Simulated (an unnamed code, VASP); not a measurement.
**One calculation of HgSe, two programs**

```
CELL_PARAMETERS angstrom
0.00000 3.03900 3.03900
3.03900 0.00000 3.03900
3.03900 3.03900 0.00000
ATOMIC_POSITIONS crystal
Hg 0.00000 0.00000 0.00000
Se 0.75000 0.75000 0.75000
```

Alike in both runs: task relaxation of cell and atoms; functional revPBE; k mesh 8 × 8 × 8; occupations fermi-dirac, width 0.05 eV; no spin polarisation.

|  | VASP | unnamed code |
| --- | --- | --- |
| version | VASP 6.6.1 | unnamed code |
| potentials or method | VASP PAW PBE potentials, release 64 (Hg, Se), cutoff 500 eV | all-electron LAPW, scalar-relativistic |

VASP gave:

* relaxed volume (Å³/atom): 31.80
* relaxed cell length with the largest relative difference (Å): 4.480

Estimate the unnamed code's values.

relaxed volume (Å³/atom): 31.67; relaxed cell length with the largest relative difference (Å): 4.474.

VASP's potentials were made for PBE, not for revPBE. The unnamed code ran all-electron here, and VASP with PAW potentials.

Neither program's run includes spin-orbit coupling.

How long it took:

|  | VASP | unnamed code |
| --- | --- | --- |
| wall time | not given | 73 s |
| run on | 1 core | 1 thread |
| processor | Intel Xeon Platinum 8259CL (Skylake/Cascade Lake) | Arm Neoverse V1 |
| launch command | `mpirun -np 1 vasp_std > vasp.out` | `dft run input.yaml --threads 1 --pin off --max-ram 3072MiB --backend cpu --events-out ev --progress --plain --runs-dir out` |

Each time is that of a single run on a host shared with other jobs, which can slow it. The unnamed code's time covers its whole relaxation, of 5 steps. The unnamed code was a development build.
